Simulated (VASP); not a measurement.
# Si8O15 (a cell with a defect) in VASP: notebook

Runs on Si8O15 (a cell with a defect). Level: PBE+D3(BJ). Tasks: relaxation of the atoms, single point.

All numbers are computed with VASP 6.6.1; they aren't measurements. Logs are shortened: lines on timing, memory, paths and dates and some standing lists are left out, and cuts for length are marked.

### Step 1. The cell of the first run

The cell holds a defect, 23 atoms: a = 6.758 Å, b = 6.082 Å, c = 6.500 Å, α = 64.87°, β = 54.57°, γ = 60.56°.

### Step 2. Relaxation of the atoms, PBE+D3(BJ)

INCAR reads:

```
SYSTEM = Si8O15
ALGO     = Normal         ! electronic algorithm
EDIFF    = 1E-6           ! SCF threshold, eV
EDIFFG   = -0.03          ! ionic threshold
ENCUT    = 520            ! plane-wave cutoff, eV
GGA      = PE             ! functional
IBRION   = 2              ! ionic algorithm
ISIF     = 2              ! what is computed and relaxed
ISMEAR   = 0              ! smearing method
IVDW     = 12             ! dispersion correction
LASPH    = .True.         ! aspherical terms in the spheres
LCHARG   = .False.        ! write CHGCAR
LREAL    = Auto         
LWAVE    = .False.        ! write WAVECAR
NELM     = 100            ! most SCF steps
NSW      = 80             ! ionic steps
PREC     = Accurate       ! precision mode
SIGMA    = 0.02           ! smearing width, eV
```

KPOINTS reads:

```
k-points
0
Gamma
  2 2 2
  0 0 0
```

POSCAR reads:

```
Si8O15
1.0
    0.0000000000      5.0462000000      4.4946000000
    4.0970000000      0.0000000000      4.4946000000
    4.0970000000      5.0462000000      0.0000000000
Si O
8 15
Direct
    0.1954355000      0.0591795000      0.9519588000
    0.3034952000      0.4532954000      0.0454858000
    0.8086874000      0.9507494000      0.0350128000
    0.2072480000      0.0462075000      0.4486630000
    0.7092023000      0.5438377000      0.4518416000
    0.7899971000      0.9473965000      0.5625505000
    0.3002673000      0.4483112000      0.5501667000
    0.7004329000      0.5555545000      0.9443094000
    0.4115890000      0.5155895000      0.2151895000
    0.2671433000      0.1562726000      0.6097633000
    0.3525519000      0.7151618000      0.5275108000
    0.4743068000      0.1110353000      0.1479480000
    0.1023834000      0.9799813000      0.2743600000
    0.2268992000      0.3491449000      0.8930404000
    0.1308020000      0.7790941000      0.9857609000
    0.9023638000      0.0159533000      0.7269687000
    0.7630018000      0.6585483000      0.1117162000
    0.8683912000      0.2087683000      0.0095991000
    0.9749280000      0.6172693000      0.6491421000
    0.5946339000      0.4814390000      0.7812968000
    0.7331118000      0.8447721000      0.3907676000
    0.6425329000      0.2899756000      0.4755526000
    0.5236718000      0.8915531000      0.8444652000
```

Potentials or basis: VASP PAW PBE potentials, release 64 (Si, O).

The run is started by

```console
cat potpaw_PBE.64/Si/POTCAR potpaw_PBE.64/O/POTCAR > POTCAR
mpirun -np 1 vasp_std > vasp.out
```

OUTCAR:

```text
SYSTEM = Si8O15
   EDIFF = 1E-6
   EDIFFG = -0.03
   ENCUT = 520
   GGA = PE
   IBRION = 2
   ISIF = 2
   ISMEAR = 0
   IVDW = 12
   LASPH = .True.
   LREAL = Auto
   NELM = 100
   NSW = 80
   PREC = Accurate
 IVDW          = 12

 ion  position               nearest neighbor table
   1  0.195  0.059  0.952-  13 1.71  14 1.73  23 1.74  18 1.79  15 1.86  10 1.86   7 2.68   3 2.70

   2  0.303  0.453  0.045-  20 1.74  15 1.74  14 1.76   9 1.86  12 1.86   8 2.69   4 2.74
   3  0.809  0.951  0.035-  16 1.63  18 1.73  17 1.76  12 1.76  15 1.78  21 1.93   1 2.70   5 2.78
                             4 3.14
   4  0.207  0.046  0.449-  11 1.74  10 1.75  12 1.79  16 1.82  13 1.88   2 2.74   6 2.78   3 3.14

   5  0.709  0.544  0.452-  20 1.73  22 1.74  21 1.77  17 1.87  11 1.93   7 2.76   3 2.78
   6  0.790  0.947  0.563-  23 1.72  21 1.76  22 1.81  19 1.82  13 1.88  16 1.88   8 2.62   4 2.78

   7  0.300  0.448  0.550-  19 1.73  10 1.75  11 1.76   9 1.77  22 1.85  14 1.86   1 2.68   5 2.76

   8  0.700  0.556  0.944-   9 1.76  17 1.77  19 1.79  18 1.83  23 1.84  20 1.85   6 2.62   2 2.69

   9  0.412  0.516  0.215-   8 1.76   7 1.77   2 1.86
  10  0.267  0.156  0.610-   7 1.75   4 1.75   1 1.86
  11  0.353  0.715  0.528-   4 1.74   7 1.76   5 1.93
  12  0.474  0.111  0.148-   3 1.76   4 1.79   2 1.86
  13  0.102  0.980  0.274-   1 1.71   6 1.88   4 1.88
  14  0.227  0.349  0.893-   1 1.73   2 1.76   7 1.86
  15  0.131  0.779  0.986-   2 1.74   3 1.78   1 1.86
  16  0.902  0.016  0.727-   3 1.63   4 1.82   6 1.88
  17  0.763  0.659  0.112-   3 1.76   8 1.77   5 1.87
  18  0.868  0.209  0.010-   3 1.73   1 1.79   8 1.83
  19  0.975  0.617  0.649-   7 1.73   8 1.79   6 1.82
  20  0.595  0.481  0.781-   5 1.73   2 1.74   8 1.85
  21  0.733  0.845  0.391-   6 1.76   5 1.77   3 1.93
  22  0.643  0.290  0.476-   5 1.74   6 1.81   7 1.85
  23  0.524  0.892  0.844-   6 1.72   1 1.74   8 1.84

  LATTYP: Found a face centered orthorhombic cell.
 ALAT       =     8.1940000000
 B/A-ratio  =     1.0970466195
 C/A-ratio  =     1.2316817183

  Lattice vectors:

 A1 = (   0.0000000000,   5.0462000000,  -4.4946000000)
 A2 = (   4.0970000000,   5.0462000000,   0.0000000000)
 A3 = (   4.0970000000,   0.0000000000,  -4.4946000000)

Analysis of symmetry for initial positions (statically):
=====================================================================
 Subroutine PRICEL returns:
 Original cell was already a primitive cell.

 Routine SETGRP: Setting up the symmetry group for a
 face centered orthorhombic supercell.

 Subroutine GETGRP returns: Found  1 space group operations
 (whereof  1 operations were pure point group operations)
 out of a pool of  8 trial point group operations.

The static configuration has the point symmetry C_1 .

Analysis of symmetry for dynamics (positions and initial velocities):
=====================================================================
 Subroutine PRICEL returns:
 Original cell was already a primitive cell.

 Routine SETGRP: Setting up the symmetry group for a
 face centered orthorhombic supercell.

 Subroutine GETGRP returns: Found  1 space group operations
 (whereof  1 operations were pure point group operations)
 out of a pool of  8 trial point group operations.

The dynamic configuration has the point symmetry C_1 .

 Subroutine INISYM returns: Found  1 space group operations
 (whereof  1 operations are pure point group operations),
 and found     1 'primitive' translations

----------------------------------------------------------------------------------------

                                     Primitive cell

  volume of cell :     185.8453

  direct lattice vectors                    reciprocal lattice vectors
     0.000000000  5.046200000  4.494600000    -0.122040517  0.099084460  0.111244605
     4.097000000  0.000000000  4.494600000     0.122040517 -0.099084460  0.111244605
     4.097000000  5.046200000  0.000000000     0.122040517  0.099084460 -0.111244605

  length of vectors
     6.757630028  6.081680537  6.499964880     0.192579802  0.192579802  0.192579802

  position of ions in fractional coordinates (direct lattice)
     0.195435500  0.059179500  0.951958800
     0.303495200  0.453295400  0.045485800
     0.808687400  0.950749400  0.035012800
     0.207248000  0.046207500  0.448663000
     0.709202300  0.543837700  0.451841600
     0.789997100  0.947396500  0.562550500
[... 15 lines left out ...]
     0.642532900  0.289975600  0.475552600
     0.523671800  0.891553100  0.844465200

  ion indices of the primitive-cell ions
   primitive index   ion index
                 1           1
                 2           2
                 3           3
                 4           4
                 5           5
                 6           6
[... 15 lines left out ...]
                22          22
                23          23

----------------------------------------------------------------------------------------

 KPOINTS: k-points

Automatic generation of k-mesh.
 Grid dimensions read from file:
 generate k-points for:    2    2    2

 Generating k-lattice:

  Cartesian coordinates                     Fractional coordinates (reciprocal lattice)
    -0.061020259  0.049542230  0.055622302     0.500000000  0.000000000  0.000000000
     0.061020259 -0.049542230  0.055622302     0.000000000  0.500000000  0.000000000
     0.061020259  0.049542230 -0.055622302     0.000000000  0.000000000  0.500000000

  Length of vectors
     0.096289901  0.096289901  0.096289901

  Shift w.r.t. Gamma in fractional coordinates (k-lattice)
     0.000000000  0.000000000  0.000000000

 Subroutine IBZKPT returns following result:
 ===========================================

 Found      8 irreducible k-points:

 Following reciprocal coordinates:
            Coordinates               Weight
  0.000000  0.000000  0.000000      1.000000
  0.500000  0.000000  0.000000      1.000000
  0.500000  0.500000  0.500000      1.000000
  0.000000  0.500000  0.000000      1.000000
  0.000000  0.000000  0.500000      1.000000
  0.500000  0.500000  0.000000      1.000000
  0.500000  0.000000  0.500000      1.000000
  0.000000  0.500000  0.500000      1.000000
   k-points           NKPTS =      8   k-points in BZ     NKDIM =      8   number of bands    NBANDS=     73
   number of dos      NEDOS =    301   number of ions     NIONS =     23
   total plane-waves  NPLWV = 115200
   dimension x,y,z NGX =    50 NGY =   48 NGZ =   48
   dimension x,y,z NGXF=   100 NGYF=   96 NGZF=   96
   ions per type =               8  15
   NGX,Y,Z   is equivalent  to a cutoff of  12.30, 13.12, 12.28 a.u.
   NGXF,Y,Z  is equivalent  to a cutoff of  24.60, 26.24, 24.55 a.u.
 SYSTEM =  Si8O15
   PREC   = accura    normal or accurate (medium, high low for compatibility)
   ISTART =      0    job   : 0-new  1-cont  2-samecut
   ICHARG =      2    charge: 1-file 2-atom 10-const
   ISPIN  =      1    spin polarized calculation?
   LNONCOLLINEAR =      F non collinear calculations
   LSORBIT =      F    spin-orbit coupling
   LASPH  =      T    aspherical Exc in radial PAW
   ENCUT  =  520.0 eV  38.22 Ry    6.18 a.u.  12.56 11.31 12.09*2*pi/ulx,y,z
   NELM   =    100;   NELMIN=  2; NELMDL= -5     # of ELM steps
   EDIFF  = 0.1E-05   stopping-criterion for ELM
   LREAL  =      T    real-space projection
   EDIFFG = -.3E-01   stopping-criterion for IOM
   NSW    =     80    number of steps for IOM
   IBRION =      2    ionic relax: 0-MD 1-quasi-New 2-CG
   NFREE  =      1    steps in history (QN), initial steepest desc. (CG)
   ISIF   =      2    stress and relaxation
   ISYM   =      2    0-nonsym 1-usesym 2-fastsym
   POTIM  = 0.5000    time-step for ionic-motion
   TEBEG  =    0.0;   TEEND  =   0.0 temperature during run
   PSTRESS=    0.0 pullay stress
   NELECT =     122.0000    total number of electrons
   NUPDOWN=      -1.0000    fix difference up-down
   EMIN   =  10.00;   EMAX   =-10.00  energy-range for DOS
   EFERMI =   0.00;   METHOD = LEGACY
   ISMEAR =     0;   SIGMA  =   0.02  broadening in eV -4-tet -1-fermi 0-gaus
   EFERMI_NEDOS =   21; number of points for ismear=-14 and -15
   IALGO  =     38    algorithm
   IMIX   =      4    mixing-type and parameters
     AMIX     =   0.40;   BMIX     =  1.00
     AMIX_MAG =   1.60;   BMIX_MAG =  1.00
  volume/ion in A,a.u.               =       8.08        54.53
  Fermi-wavevector in a.u.,A,eV,Ry     =   1.422801  2.688705 27.543142  2.024364
  Thomas-Fermi vector in A             =   2.543467
   LORBIT       =      0    0 simple, 1 ext, 2 COOP (PROOUT), +10 PAW based schemes
   GGA     = PE    functional components
   LHFCALC =     F    Hartree Fock is set to
   AEXX    =    0.0000 exact exchange contribution
   IVDW    =    12    specifies the selected vdW correction
   LEPSILON=     F    determine dielectric tensor
   LRPA    =     F    only Hartree local field effects (RPA)
 conjugate gradient relaxation of ions
 non-spin polarized calculation
 Gauss-broadening in eV      SIGMA  =   0.02
  energy-cutoff  :      520.00
  volume of cell :      185.85
 maximum number of plane-waves:      5022
   NGX = 25   NGY = 23   NGZ = 25

--------------------------------------- Ionic step        1  -------------------------------------------

 number of electron     121.9999999 magnetization

 Free energy of the ion-electron system (eV)
  ---------------------------------------------------
  ext. energy  EPLUGINS =         0.00000000
  ---------------------------------------------------
  free energy    TOTEN  =      -171.66003302 eV

  energy without entropy =     -171.66003302  energy(sigma->0) =     -171.66003302

------------------------ aborting loop because EDIFF is reached ----------------------------------------

 Edisp (eV)   -5.49400

 E8    (eV) :    -1.9033

  FORCE on cell =-STRESS in cart. coord.  units (eV):
  Direction    XX          YY          ZZ          XY          YZ          ZX
  --------------------------------------------------------------------------------------
  -------------------------------------------------------------------------------------
  Total      -1.88263     2.46454     1.89275     1.87167    -0.97314    -0.78311
  in kB     -16.23023    21.24687    16.31742    16.13574    -8.38945    -6.75119
  external pressure =        7.11 kB  Pullay stress =        0.00 kB
[... 160 lines left out ...]
  FREE ENERGIE OF THE ION-ELECTRON SYSTEM (eV)
  ---------------------------------------------------
  free  energy   TOTEN  =      -177.9963149025 eV

  energy  without entropy=     -177.9963149025  energy(sigma->0) =     -177.99631490

[... ionic steps 4 to 15 ...]

--------------------------------------- Ionic step       16  -------------------------------------------

 number of electron     122.0000001 magnetization

------------------------ aborting loop because EDIFF is reached ----------------------------------------

 Edisp (eV)   -5.49293

 E8    (eV) :    -1.9027
[... 111 lines left out ...]
  energy  without entropy=     -178.2127096432  energy(sigma->0) =     -178.21270964

--------------------------------------- Ionic step       18  -------------------------------------------

 number of electron     122.0000001 magnetization

 Free energy of the ion-electron system (eV)
  ---------------------------------------------------
  ext. energy  EPLUGINS =         0.00000000
  ---------------------------------------------------
  free energy    TOTEN  =      -172.71999358 eV

  energy without entropy =     -172.71999358  energy(sigma->0) =     -172.71999358

 E-fermi :   9.2660     XC(G=0): -12.1511

 val. band max:        9.0941413535   @ k =   0.5000   0.0000   0.5000
 cond. band min:      12.2234993709   @ k =   0.5000   0.0000   0.0000
 fundamental gap:      3.1293580174
 Fermi energy:         9.2659981586

 k-point     1 :       0.0000    0.0000    0.0000
  band No.  band energies     occupation
      1     -14.2821      2.00000
      2     -11.9716      2.00000
      3     -11.9649      2.00000
      4     -11.9097      2.00000
      5     -11.7595      2.00000
      6     -11.5794      2.00000
[... 651 lines left out ...]
  FREE ENERGIE OF THE ION-ELECTRON SYSTEM (eV)
  ---------------------------------------------------
  free  energy   TOTEN  =      -178.2129274000 eV

  energy  without entropy=     -178.2129274000  energy(sigma->0) =     -178.21292740

 reached required accuracy - stopping structural energy minimisation
```

Wall time 37 min (1 thread of Intel Xeon Platinum 8559C (Emerald Rapids), shared host); peak memory 0.39 GiB.

What came out:

```
Free energy                  : -178.2129 eV
Energy gained by relaxing    : 46.0 meV/atom
Ionic steps                  : 18
Pressure after relaxing      : -1.6 GPa
Largest force after relaxing : 0.024 eV/Å
Band gap on the k mesh       : 3.13 eV
Dispersion energy per atom   : -0.239 eV
```

Forces on the atoms (eV/Å):
```
Si  -0.006  0.005  0.002
Si  -0.012 -0.001  0.013
Si   0.024 -0.003 -0.001
Si   0.002  0.003  0.006
Si  -0.016  0.017  0.007
Si  -0.003 -0.016  0.001
Si  -0.003 -0.007  0.001
Si  -0.002  0.013 -0.010
O    0.007  0.012 -0.008
O    0.011  0.000  0.000
O    0.003  0.001 -0.005
O    0.006 -0.008 -0.008
O    0.007  0.005 -0.006
O   -0.011 -0.007 -0.004
O   -0.009 -0.005 -0.005
O    0.004 -0.009  0.000
O    0.004  0.003  0.006
O    0.006  0.002 -0.007
O    0.001  0.001  0.003
O   -0.012 -0.002  0.005
O    0.007  0.000 -0.003
O   -0.001  0.009  0.004
O   -0.007 -0.012  0.011
```

The path:
| step | energy change (eV) | largest force (eV/Å) | pressure (GPa) |
| --- | --- | --- | --- |
| 1 | 0.0000 | 3.9590 | 0.71 |
| 2 | -0.0488 | 3.6344 | 1.19 |
| 3 | -0.8423 | 1.0990 | -0.73 |
| 4 | -0.9954 | 0.7604 | -1.05 |
| 5 | -1.0004 | 0.5671 | -1.04 |
| 6 | -1.0471 | 0.2461 | -1.52 |
| 7 | -1.0471 | 0.2467 | -1.52 |
| 8 | -1.0543 | 0.1867 | -1.59 |
| 9 | -1.0545 | 0.1442 | -1.58 |
| 10 | -1.0569 | 0.0711 | -1.53 |
| 11 | -1.0569 | 0.0674 | -1.53 |
| 12 | -1.0578 | 0.0495 | -1.54 |
| 13 | -1.0578 | 0.0527 | -1.54 |
| 14 | -1.0583 | 0.0416 | -1.54 |
| 15 | -1.0584 | 0.0450 | -1.54 |
| 16 | -1.0587 | 0.0313 | -1.55 |
| 17 | -1.0587 | 0.0306 | -1.55 |
| 18 | -1.0589 | 0.0245 | -1.57 |

Final structure:
```
Si O
1.0
     0.00000    5.04620    4.49460
     4.09700    0.00000    4.49460
     4.09700    5.04620    0.00000
Si O
8 15
Cartesian
  4.1019 5.8050 1.1330
  2.0947 1.7593 3.3008
  4.0818 4.2836 7.8721
  2.0194 3.3116 1.1354
  4.0481 5.8796 5.6493
  6.1476 6.7993 7.8729
  4.1061 4.2779 3.3908
  6.1352 8.3174 5.6063
  3.0178 3.1079 4.1238
  3.1489 4.4269 1.9000
  5.0342 4.4646 4.8693
  1.0846 3.1241 2.6065
  5.2324 1.9169 4.8981
  5.0473 5.6310 2.6027
  7.2536 5.6334 4.1439
  2.9867 8.1571 4.1540
  3.1239 4.4502 6.3903
  0.9469 4.4479 4.8558
  5.1734 8.1361 7.1031
  5.2109 6.9827 4.8366
  5.0352 5.6482 7.1151
  3.1376 5.6418 4.1355
  7.0959 6.9694 6.3869
```

Caveat: the k points lie up to 0.61 Å⁻¹ apart.

(Part 1 of 2 ends here.)
